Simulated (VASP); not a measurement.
Write the native input for VASP 6.6.1 that does the following.

| Quantity | Value |
| --- | --- |
| Task | single point |
| Functional | PBE |
| Potentials or basis | VASP PAW PBE potentials, release 64 (Cr_pv, O) |
| Cutoff | 520 eV |
| k mesh | 6 × 6 × 8 |
| Occupations | gaussian, width 0.05 eV |
| Spin | collinear spin, ferrimagnetic start |
| Starting moments | [2.21, 2.21, -0.26, -0.26, -0.26, -0.26] μB |
| Hubbard terms | Cr d U = 3.7 eV |
| Dipole correction | no |
| Further INCAR settings | ALGO = Normal; EDIFF = 1e-07; NBANDS = 37 |

The structure of CrO2 lies in POSCAR:

```
CrO2
1.0
    4.4101536572      0.0000000000      0.0000000000
    0.0000000000      4.4101536572      0.0000000000
    0.0000000000      0.0000000000      2.9431482018
Cr O
2 4
Direct
    0.0000000000      0.0000000000      0.0000000000
    0.5000000000      0.5000000000      0.5000000000
    0.3024932869      0.3024932869      0.0000000000
    0.1975067131      0.8024932869      0.5000000000
    0.6975067131      0.6975067131      0.0000000000
    0.8024932869      0.1975067131      0.5000000000
```

The input as run:

INCAR

```
PREC = Accurate
ENCUT = 520
EDIFF = 1E-7
ISMEAR = 0
SIGMA = 0.05
LREAL = F
LASPH = T
NELM = 150
ALGO = Normal
ISIF = 2
LWAVE = F
LCHARG = T
ISPIN = 2
MAGMOM = 2.21 2.21 -0.26 -0.26 -0.26 -0.26
LORBIT = 11
LMAXMIX = 4
LDAU = T
LDAUTYPE = 2
LDAUL = 2 -1
LDAUU = 3.7 0
LDAUJ = 0 0
LDAUPRINT = 1
GGA = PE
LELF = T
LVHAR = T
NBANDS = 37
```

KPOINTS

```
regular mesh
0
Gamma
  6 6 8
```

Potentials or basis: VASP PAW PBE potentials, release 64 (Cr_pv, O).

Launch:

```console
$ cat potpaw_PBE.64/Cr_pv/POTCAR potpaw_PBE.64/O/POTCAR > POTCAR
$ mpirun -np 1 vasp_std > vasp.out
```

Results of the run:

```yaml
Pressure: 10.2 GPa
Largest_force: 0.206 eV/Å
Band_gap_on_the_k_mesh: zero (filled and empty bands overlap)
Net_moment: 4.00 μB per cell
Site_moments: Cr +2.38; O -0.19 μB
Valence_electrons_inside_the_program's_atomic_spheres: Cr 10.81; O 5.05
```

Caveat: the cell stands under pressure.

Wall time 5.8 min on 1 thread of Intel Xeon 8481C (shared host), peak memory 0.29 GiB.
